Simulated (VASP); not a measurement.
# GaSb (Imm2) in VASP: a series of runs

Runs on GaSb. Level: PBEsol. Tasks: single point.

Program: VASP 6.6.1. These are calculated values, not measurements. Logs are shortened: lines on timing, memory, paths and dates and some standing lists are left out, and cuts for length are marked.

**1. The cell of the first run**

It takes space group Imm2 (No. 44, orthorhombic). Conventional cell: a = 4.290 Å, b = 4.341 Å, c = 6.066 Å, α = 90.00°, β = 90.00°, γ = 90.00°. Ga (site symmetry mm2) has 4 Sb at 2.63 to 2.64 Å within 3.5 Å. Sb (site symmetry mm2) has 4 Ga at 2.63 to 2.64 Å within 3.5 Å.

**2. Single point, PBEsol**

The input, INCAR:

```
SYSTEM = GaSb
PREC = Accurate
ENCUT = 520
EDIFF = 1E-6
ISMEAR = 0
SIGMA = 0.01
LREAL = .FALSE.
LASPH = .TRUE.
NELM = 100
ALGO = Normal
ISIF = 2
LWAVE = .FALSE.
LCHARG = .FALSE.
GGA = PS
NBANDS = 26
```

The input, KPOINTS:

```
Automatic mesh
0
G
  8 6 8
  0 0 0
```

The input, POSCAR:

```
GaSb
1.0
    4.2896226839      0.0000000000      0.0000000000
    0.0000000000      6.0664425771      0.0000000000
    0.0000000000      0.0000000000      4.3406294492
Ga Sb
2 2
Direct
    0.0000000000      0.0008962528      0.0000000000
    0.5000000000      0.5008962528      0.5000000000
    0.0000000000      0.2491037472      0.5000000000
    0.5000000000      0.7491037472      0.0000000000
```

Potentials or basis: VASP PAW PBE potentials, release 64 (Ga_d, Sb).

Started as:

```sh
$ cat potpaw_PBE.64/Ga_d/POTCAR potpaw_PBE.64/Sb/POTCAR > POTCAR
$ mpirun -np 1 vasp_std > vasp.out
```

OUTCAR:

```text
SYSTEM = GaSb
   PREC = Accurate
   ENCUT = 520
   EDIFF = 1E-6
   ISMEAR = 0
   LREAL = .FALSE.
   LASPH = .TRUE.
   NELM = 100
   ISIF = 2
   GGA = PS

 ion  position               nearest neighbor table
   1  0.000  0.001  0.000-   4 2.63   4 2.63   3 2.64   3 2.64
   2  0.500  0.501  0.500-   3 2.63   3 2.63   4 2.64   4 2.64
   3  0.000  0.249  0.500-   2 2.63   2 2.63   1 2.64   1 2.64
   4  0.500  0.749  0.000-   1 2.63   1 2.63   2 2.64   2 2.64

  LATTYP: Found a simple orthorhombic cell.
 ALAT       =     4.2896226839
 B/A-ratio  =     1.0118907347
 C/A-ratio  =     1.4142135624

  Lattice vectors:

 A1 = (  -4.2896226839,   0.0000000000,   0.0000000000)
 A2 = (   0.0000000000,   0.0000000000,   4.3406294492)
 A3 = (   0.0000000000,   6.0664425771,   0.0000000000)

Analysis of symmetry for initial positions (statically):
=====================================================================
 Subroutine PRICEL returns following result:

  LATTYP: Found a body centered orthorhombic cell.
 ALAT       =     4.2896226839
 B/A-ratio  =     1.0118907347
 C/A-ratio  =     1.4142135624

  Lattice vectors:

 A1 = (   2.1448113420,   3.0332212886,   2.1703147246)
 A2 = (  -2.1448113420,   3.0332212886,  -2.1703147246)
 A3 = (  -2.1448113420,  -3.0332212886,   2.1703147246)

   2 primitive cells build up your supercell.

 Routine SETGRP: Setting up the symmetry group for a
 simple orthorhombic supercell.

 Subroutine GETGRP returns: Found  4 space group operations
 (whereof  4 operations were pure point group operations)
 out of a pool of  8 trial point group operations.

The static configuration has the point symmetry C_2v.

Analysis of symmetry for dynamics (positions and initial velocities):
=====================================================================
 Subroutine PRICEL returns following result:

  LATTYP: Found a body centered orthorhombic cell.
 ALAT       =     4.2896226839
 B/A-ratio  =     1.0118907347
 C/A-ratio  =     1.4142135624

  Lattice vectors:

 A1 = (   2.1448113420,   3.0332212886,   2.1703147246)
 A2 = (  -2.1448113420,   3.0332212886,  -2.1703147246)
[... 103 lines left out ...]
   ISTART =      0    job   : 0-new  1-cont  2-samecut
   ICHARG =      2    charge: 1-file 2-atom 10-const
   ISPIN  =      1    spin polarized calculation?
   LNONCOLLINEAR =      F non collinear calculations
   LSORBIT =      F    spin-orbit coupling
   LASPH  =      T    aspherical Exc in radial PAW
   ENCUT  =  520.0 eV  38.22 Ry    6.18 a.u.   7.98 11.28  8.07*2*pi/ulx,y,z
   NELM   =    100;   NELMIN=  2; NELMDL= -5     # of ELM steps
   EDIFF  = 0.1E-05   stopping-criterion for ELM
   LREAL  =      F    real-space projection
   EDIFFG = 0.1E-04   stopping-criterion for IOM
   NSW    =      0    number of steps for IOM
   IBRION =     -1    ionic relax: 0-MD 1-quasi-New 2-CG
   NFREE  =      0    steps in history (QN), initial steepest desc. (CG)
   ISIF   =      2    stress and relaxation
   ISYM   =      2    0-nonsym 1-usesym 2-fastsym
   POTIM  = 0.5000    time-step for ionic-motion
   TEBEG  =    0.0;   TEEND  =   0.0 temperature during run
   PSTRESS=    0.0 pullay stress
   NELECT =      36.0000    total number of electrons
   NUPDOWN=      -1.0000    fix difference up-down
   EMIN   =  10.00;   EMAX   =-10.00  energy-range for DOS
   EFERMI =   0.00;   METHOD = LEGACY
   ISMEAR =     0;   SIGMA  =   0.01  broadening in eV -4-tet -1-fermi 0-gaus
   EFERMI_NEDOS =   21; number of points for ismear=-14 and -15
   IALGO  =     38    algorithm
   IMIX   =      4    mixing-type and parameters
     AMIX     =   0.40;   BMIX     =  1.00
     AMIX_MAG =   1.60;   BMIX_MAG =  1.00
  volume/ion in A,a.u.               =      28.24       190.56
  Fermi-wavevector in a.u.,A,eV,Ry     =   1.118254  2.113193 17.013969  1.250491
  Thomas-Fermi vector in A             =   2.254883
   LORBIT       =      0    0 simple, 1 ext, 2 COOP (PROOUT), +10 PAW based schemes
   GGA     = PS    functional components
   LHFCALC =     F    Hartree Fock is set to
   AEXX    =    0.0000 exact exchange contribution
   IVDW    =     0    specifies the selected vdW correction
   LEPSILON=     F    determine dielectric tensor
   LRPA    =     F    only Hartree local field effects (RPA)
 non-spin polarized calculation
 Gauss-broadening in eV      SIGMA  =   0.01
  energy-cutoff  :      520.00
  volume of cell :      112.96
 maximum number of plane-waves:      3080
 NGX is ok and might be reduce to    32
   NGX = 15   NGY = 23   NGZ = 17

 number of electron      36.0000039 magnetization

 Free energy of the ion-electron system (eV)
  ---------------------------------------------------
  ext. energy  EPLUGINS =         0.00000000
  ---------------------------------------------------
  free energy    TOTEN  =       -16.30109613 eV

  energy without entropy =      -16.30109612  energy(sigma->0) =      -16.30109612

 E-fermi :   4.9360     XC(G=0):  -9.3259

 val. band max:        4.9069607324   @ k =   0.0000   0.0000   0.0000
 cond. band min:       4.9650539659   @ k =   0.0000   0.0000   0.0000
 fundamental gap:      0.0580932334
 Fermi energy:         4.9360075392

 k-point     1 :       0.0000    0.0000    0.0000
  band No.  band energies     occupation
      1     -10.2029      2.00000
      2     -10.1552      2.00000
      3     -10.1550      2.00000
      4     -10.1540      2.00000
      5     -10.1291      2.00000
      6     -10.1285      2.00000
[... 685 lines left out ...]
     25      10.1182      0.00000
     26      11.2581      0.00000

 [... further k-points ...]

------------------------ aborting loop because EDIFF is reached ----------------------------------------

  FORCE on cell =-STRESS in cart. coord.  units (eV):
  Direction    XX          YY          ZZ          XY          YZ          ZX
  --------------------------------------------------------------------------------------
  -------------------------------------------------------------------------------------
  Total        0.7148595      0.5120330      0.0565133      0.0000000      0.0000000      0.0000000
  in kB       10.1397064      7.2627758      0.8015963      0.0000000      0.0000000      0.0000000
  external PRESSURE =       6.0680262 kB  Pullay stress =       0.0000000 kB

 VOLUME and BASIS-vectors are now :
 -----------------------------------------------------------------------------
  energy-cutoff  :      520.00
  volume of cell :      112.96
      direct lattice vectors                 reciprocal lattice vectors
     4.289622684  0.000000000  0.000000000     0.233120737  0.000000000  0.000000000
     0.000000000  6.066442577  0.000000000     0.000000000  0.164841254  0.000000000
     0.000000000  0.000000000  4.340629449     0.000000000  0.000000000  0.230381333

 POSITION                                       TOTAL-FORCE (eV/Angst)
 -----------------------------------------------------------------------------------
      0.00000      0.00544      0.00000        -0.000000     -0.001491      0.000000
      2.14481      3.03866      2.17031         0.000000     -0.001491      0.000000
      0.00000      1.51117      2.17031        -0.000000      0.001491     -0.000000
      2.14481      4.54439      0.00000        -0.000000      0.001491     -0.000000
 -----------------------------------------------------------------------------------
    total drift:                                0.000000      0.000137      0.000008

  FREE ENERGIE OF THE ION-ELECTRON SYSTEM (eV)
  ---------------------------------------------------
  free  energy   TOTEN  =       -16.3010961277 eV

  energy  without entropy=      -16.3010961213  energy(sigma->0) =      -16.30109612
```

Wall time 96 s (1 thread of Intel Xeon Platinum 8488C (Sapphire Rapids), shared host); peak memory 0.39 GiB.

Results:

| Quantity | Value |
| --- | --- |
| Free energy | -16.3011 eV |
| Pressure | 0.6 GPa |
| Band gap on the k mesh | 0.06 eV |

Levels at points of the mesh, in eV from the valence-band top:
```
           k point  band 16  band 17  band 18  band 19  band 20  band 21
(0.00, 0.00, 0.00)    -0.10    -0.03     0.00     0.06     0.74     1.09
(0.50, 0.00, 0.00)    -3.30    -1.36    -1.36     1.84     1.84     4.54
(0.00, 0.50, 0.00)    -1.82    -1.70    -1.70     1.11     1.11     2.65
(0.50, 0.50, 0.00)    -1.28    -1.20    -1.20     0.28     0.28     3.63
(0.00, 0.00, 0.50)    -3.32    -1.27    -1.27     1.99     1.99     4.59
(0.50, 0.00, 0.50)    -2.66    -2.66    -2.66     0.80     0.80     1.11
(0.00, 0.50, 0.50)    -1.19    -1.19    -1.19     0.39     0.39     3.70
(0.50, 0.50, 0.50)    -3.48    -3.26    -3.26     3.72     3.72     4.25
```

Caveat: the PAW data sets were made with another functional, which shifts forces and pressure a little; spin-orbit coupling is left out, which moves the levels of the heavy elements. A k mesh can miss the band edges.

**3. Single point, PBEsol**

This run uses another cell than the first one, of 28.36 Å³/atom.

The input, INCAR:

```
SYSTEM = GaSb
ALGO     = Normal         ! electronic algorithm
EDIFF    = 1E-6           ! SCF threshold, eV
ENCUT    = 520            ! plane-wave cutoff, eV
GGA      = PS             ! functional
ISIF     = 2              ! what is computed and relaxed
ISMEAR   = 0              ! smearing method
LASPH    = .True.         ! aspherical terms in the spheres
LCHARG   = .True.         ! write CHGCAR
LELF     = .True.         ! ELF
LREAL    = .False.        ! projectors in reciprocal space
LVHAR    = .True.       
LWAVE    = .False.        ! write WAVECAR
NBANDS   = 26             ! bands
NELM     = 100            ! most SCF steps
PREC     = Accurate       ! precision mode
SIGMA    = 0.01           ! smearing width, eV
```

The input, KPOINTS:

```
k-points
0
Gamma
  8 6 8
  0 0 0
```

The input, POSCAR:

```
GaSb
1.0
    4.2896226839      0.0000000000      0.0000000000
    0.0000000000      6.0664425771      0.0000000000
    0.0000000000      0.0000000000      4.3598170888
Ga Sb
2 2
Direct
    0.0000000000      0.0000000000      0.0000000000
    0.5000000000      0.5000000000      0.5000000000
    0.0000000000      0.2500000000      0.5000000000
    0.5000000000      0.7500000000      0.0000000000
```

Potentials or basis: VASP PAW PBE potentials, release 64 (Ga_d, Sb).

Started as:

```sh
$ cat potpaw_PBE.64/Ga_d/POTCAR potpaw_PBE.64/Sb/POTCAR > POTCAR
$ mpirun -np 1 vasp_std > vasp.out
```

Wall time 1.7 min (1 thread of Intel Xeon Platinum 8488C (Sapphire Rapids), shared host); peak memory 0.39 GiB.

The run converged. Its results:

```
Free energy            : -16.2990 eV
Pressure               : 0.4 GPa
Largest force          : 0.119 eV/Å
Band gap on the k mesh : 0.08 eV
```

Forces on the atoms (eV/Å):
```
Ga   0.000  0.119  0.000
Ga   0.000  0.119  0.000
Sb   0.000 -0.119  0.000
Sb   0.000 -0.119  0.000
```

Stress tensor (GPa, compression positive):
```
 1.26  0.00  0.00
 0.00  0.57  0.00
 0.00  0.00 -0.63
```

Levels at points of the mesh, in eV from the valence-band top:
| k point | band 15 | band 16 | band 17 | band 18 | band 19 | band 20 | band 21 | band 22 |
| --- | --- | --- | --- | --- | --- | --- | --- | --- |
| (0.00, 0.00, 0.00) | -2.59 | -0.04 | -0.01 | 0.00 | 0.08 | 0.77 | 1.13 | 2.66 |
| (0.50, 0.00, 0.00) | -3.24 | -3.24 | -1.32 | -1.32 | 1.86 | 1.86 | 4.52 | 4.52 |
| (0.00, 0.50, 0.00) | -1.79 | -1.79 | -1.67 | -1.67 | 1.14 | 1.14 | 2.68 | 2.68 |
| (0.50, 0.50, 0.00) | -1.24 | -1.24 | -1.19 | -1.19 | 0.30 | 0.30 | 3.61 | 3.61 |
| (0.00, 0.00, 0.50) | -3.26 | -3.26 | -1.25 | -1.25 | 2.00 | 2.00 | 4.67 | 4.67 |
| (0.50, 0.00, 0.50) | -2.61 | -2.61 | -2.60 | -2.60 | 0.85 | 0.85 | 1.16 | 1.16 |
| (0.00, 0.50, 0.50) | -1.18 | -1.18 | -1.11 | -1.11 | 0.42 | 0.42 | 3.70 | 3.70 |
| (0.50, 0.50, 0.50) | -3.42 | -3.42 | -3.21 | -3.21 | 3.75 | 3.75 | 4.29 | 4.29 |

Caveat: the PAW data sets were made with another functional, which shifts forces and pressure a little; spin-orbit coupling is left out, which moves the levels of the heavy elements.

**4. Single point, PBEsol**

This run uses another cell than the first one, of 28.36 Å³/atom.

The input, INCAR:

```
SYSTEM = GaSb
PREC = Accurate
ENCUT = 520
EDIFF = 1E-6
ISMEAR = 0
SIGMA = 0.1
LREAL = .False.
LASPH = .True.
NELM = 100
ALGO = Normal
ISIF = 2
LWAVE = .False.
LCHARG = .False.
GGA = PS
NBANDS = 26
```

The input, KPOINTS:

```
Automatic mesh
0
Gamma
  4 4 4
  0 0 0
```

POSCAR is that of step 3.

Started as:

```sh
$ cat potpaw_PBE.64/Ga_d/POTCAR potpaw_PBE.64/Sb/POTCAR > POTCAR
$ mpirun -np 1 vasp_std > vasp.out
```

Run time: 30 s. Hardware: 1 thread of Intel Xeon Platinum 8488C (Sapphire Rapids), shared host; peak memory 0.24 GiB.

Results (log left out):

| Item | Value |
| --- | --- |
| Free energy | -16.1594 eV |
| Pressure | 0.6 GPa |
| Largest force | 0.122 eV/Å |
| Band gap on the k mesh | 0.08 eV |

Forces in eV/Å, atoms in the order of the input:
```
Ga   0.000  0.122  0.000
Ga   0.000  0.122  0.000
Sb   0.000 -0.122  0.000
Sb   0.000 -0.122  0.000
```

Stress tensor (GPa, compression positive):
```
 1.77  0.00  0.00
 0.00  0.12  0.00
 0.00  0.00 -0.07
```

Levels at points of the mesh, in eV from the valence-band top:
| k point | band 15 | band 16 | band 17 | band 18 | band 19 | band 20 | band 21 | band 22 |
| --- | --- | --- | --- | --- | --- | --- | --- | --- |
| (0.00, 0.00, 0.00) | -2.59 | -0.04 | -0.01 | 0.00 | 0.08 | 0.76 | 1.12 | 2.65 |
| (0.50, 0.00, 0.00) | -3.25 | -3.25 | -1.32 | -1.32 | 1.85 | 1.85 | 4.51 | 4.51 |
| (0.00, 0.50, 0.00) | -1.79 | -1.79 | -1.67 | -1.67 | 1.13 | 1.13 | 2.67 | 2.67 |
| (0.50, 0.50, 0.00) | -1.24 | -1.24 | -1.19 | -1.19 | 0.30 | 0.30 | 3.60 | 3.60 |
| (0.00, 0.00, 0.50) | -3.27 | -3.27 | -1.25 | -1.25 | 1.99 | 1.99 | 4.66 | 4.66 |
| (0.50, 0.00, 0.50) | -2.62 | -2.62 | -2.61 | -2.61 | 0.84 | 0.84 | 1.15 | 1.15 |
| (0.00, 0.50, 0.50) | -1.18 | -1.18 | -1.11 | -1.11 | 0.41 | 0.41 | 3.69 | 3.69 |
| (0.50, 0.50, 0.50) | -3.43 | -3.43 | -3.22 | -3.22 | 3.75 | 3.75 | 4.28 | 4.28 |

Caveat: the PAW data sets were made with another functional, which shifts forces and pressure a little; spin-orbit coupling is left out, which moves the levels of the heavy elements.

**5. Overview**

| cell | k mesh | smearing | gap on the mesh (eV) | pressure (GPa) | largest force (eV/Å) |
| --- | --- | --- | --- | --- | --- |
| a = 4.290, b = 6.066, c = 4.341 Å, 4 atoms | 8 × 6 × 8 | gaussian 0.01 eV | 0.06 | 0.6 | - |
| a = 4.290, b = 6.066, c = 4.360 Å, 4 atoms | 8 × 6 × 8 | gaussian 0.01 eV | 0.08 | 0.4 | 0.12 |
| a = 4.290, b = 6.066, c = 4.360 Å, 4 atoms | 4 × 4 × 4 | gaussian 0.1 eV | 0.08 | 0.6 | 0.12 |

Alike in all rows: task single point; level PBEsol; potentials or basis VASP PAW PBE potentials, release 64 (Ga_d, Sb); no spin polarisation; cutoff (eV) 520.

Caveats: the PAW data sets were made with another functional, which shifts forces and pressure a little; spin-orbit coupling is left out, which moves the levels of the heavy elements.

Total energies depend on the potentials used, so only differences within one code and one set of settings carry meaning.
